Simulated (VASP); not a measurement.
A run of VASP 6.6.1 is set up as follows.

File INCAR:

```
SYSTEM = ZrInSe3
PREC = Accurate
ENCUT = 500
EDIFF = 1E-6
ISMEAR = 0
SIGMA = 0.15
LREAL = .False.
LASPH = .True.
NELM = 120
ALGO = Normal
ISIF = 2
LWAVE = .False.
LCHARG = .False.
GGA = PE
NBANDS = 54
GGA_COMPAT = .False.
```

File KPOINTS:

```
Automatic mesh
0
Gamma
  2 2 2
  0 0 0
```

The input POSCAR:

```
ZrInSe3
1.0
    3.6489546771      2.1067249632      6.0538782014
   -3.6489546771      2.1067249632      6.0538782014
    0.0000000000     -4.2134499321      6.0538781994
Zr In Se
2 2 6
Direct
    0.7500000000      0.7500000000      0.7500000000
    0.2500000000      0.2500000000      0.2500000000
    0.0000000000      0.0000000000      0.0000000000
    0.5000000000      0.5000000000      0.5000000000
    0.5991592067      0.9008407933      0.2500000000
    0.9008407933      0.2500000000      0.5991592067
    0.2500000000      0.5991592067      0.9008407933
    0.4008407933      0.0991592067      0.7500000000
    0.0991592067      0.7500000000      0.4008407933
    0.7500000000      0.4008407933      0.0991592067
```

Potentials or basis: VASP PAW PBE potentials, release 64 (Zr_sv, In_d, Se).

The run is started by

```sh
$ cat potpaw_PBE.64/Zr_sv/POTCAR potpaw_PBE.64/In_d/POTCAR potpaw_PBE.64/Se/POTCAR > POTCAR
$ mpirun -np 1 vasp_std > vasp.out
```

(1) Estimate the band gap on the k mesh.

(2) What does it give for the pressure?

(3) Predict the largest force.

Answers

(1) zero (bands 43 and 44 overlap by 0.73 eV).

(2) 0.4 GPa.

(3) 0.045 eV/Å.

Caveat: the k points lie up to 0.53 Å⁻¹ apart, too coarse for converged energies and pressures of a metal; spin-orbit coupling is left out, which moves the levels of the heavy elements.

Cost: the PBE single point behind this (10 atoms in its input) needed 2.2 min of wall time on one MPI rank of Intel Xeon (Emerald Rapids). The host was shared with other jobs.
